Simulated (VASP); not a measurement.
Write the native input for VASP 6.6.1 that does the following.

```
Task                   : relaxation of cell and atoms
Functional             : PBEsol
Potentials or basis    : VASP PAW PBE potentials, release 64 (Co)
Cutoff                 : 600 eV
k mesh                 : 15 × 15 × 10
Occupations            : fermi-dirac, width 0.1 eV
Spin                   : no spin polarisation
Dipole correction      : no
Further INCAR settings : ALGO = Normal; EDIFF = 1e-06; ISYM = 0; IBRION = 2; EDIFFG = -0.01; NSW = 80; ISIF = 3
```

The structure of Co lies in POSCAR:

```
Co
1.0
   -2.1999784191      2.1999784191      1.2011882168
    2.1999784191     -2.1999784191      1.2011882168
    2.1999784191      2.1999784191     -1.2011882168
Co
2
Direct
    0.0000000000      0.0000000000      0.0000000000
    0.7500000000      0.2500000000      0.5000000000
```

One way to write it, as run:

INCAR

```
  ALGO = Normal
  EDIFF = 1E-6
  EDIFFG = -0.01
  ENCUT = 600
  GGA = PS
  IBRION = 2
  ISIF = 3
  ISMEAR = -1
  ISYM = 0
  LASPH = True
  LCHARG = False
  LREAL = False
  LWAVE = False
  NELM = 100
  NSW = 80
  PREC = Accurate
  SIGMA = 0.1
```

KPOINTS

```
k-points
0
Gamma
  15 15 10
```

Potentials or basis: VASP PAW PBE potentials, release 64 (Co).

Command:

```bash
$ cat potpaw_PBE.64/Co/POTCAR > POTCAR
$ mpirun -np 1 vasp_std > vasp.out
```

It gave:

- Relaxed volume: 10.80 Å³/atom
- Relaxed cell: a = 3.229 Å, b = 3.229 Å, c = 3.229 Å, α = 97.99°, β = 97.99°, γ = 136.22°
- Space group after relaxing (to 0.1 Å): I4_1/amd (No. 141)
- Energy gained by relaxing: 50.7 meV/atom
- Ionic steps: 8
- Pressure after relaxing: 0.1 GPa
- Band gap on the k mesh: zero (bands 9 and 10 overlap by 1.27 eV)

Caveat: the PAW data sets were made with another functional, which shifts forces and pressure a little; the run has no spin polarisation.

It took 27 min on 1 thread of Oxide Virtual Turin-like Processor (shared host), peak memory 0.48 GiB.
